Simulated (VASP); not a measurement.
A run of VASP 6.6.1:

Contents of INCAR:

```
PREC = Accurate ; ENCUT = 520
EDIFF = 1E-6 ; ISMEAR = 0
SIGMA = 0.1 ; LREAL = F
LASPH = T ; NELM = 150
ALGO = Normal ; ISIF = 2
LWAVE = F ; LCHARG = T
ISPIN = 2 ; MAGMOM = 1 0 0 0 0 0 0 0 0
LORBIT = 11 ; LMAXMIX = 4
GGA = PE ; LELF = T
LVHAR = T ; NBANDS = 24
```

File KPOINTS:

```
regular mesh
0
Gamma
  6 6 6
```

The input POSCAR:

```
NbH8
1.0
   -3.5157193821      3.5157193821      1.4183504083
    3.5157193821     -3.5157193821      1.4183504083
    3.5157193821      3.5157193821     -1.4183504083
Nb H
1 8
Direct
    0.0000000000      0.0000000000      0.0000000000
    0.3600003208      0.3600003208      0.7200006416
    0.3600003208      0.6399996792      0.0000000000
    0.6399996792      0.6399996792      0.2799993584
    0.6399996792      0.3600003208      0.0000000000
    0.0000000000      0.2629883511      0.2629883511
    0.2629883511      0.0000000000      0.2629883511
    0.0000000000      0.7370116489      0.7370116489
    0.7370116489      0.0000000000      0.7370116489
```

Potentials or basis: VASP PAW PBE potentials, release 64 (Nb_sv, H).

The run is started by

```console
$ cat potpaw_PBE.64/Nb_sv/POTCAR potpaw_PBE.64/H/POTCAR > POTCAR
$ mpirun -np 1 vasp_std > vasp.out
```

Hardware: 1 thread of Oxide Virtual Turin-like Processor, with other jobs on the host.

Question: Estimate the wall time of this run.

Answer: Wall time 3.8 min on 1 thread of Oxide Virtual Turin-like Processor, with other jobs on the host, peak memory 0.28 GiB. Counts: scf iterations 15, k points 30.
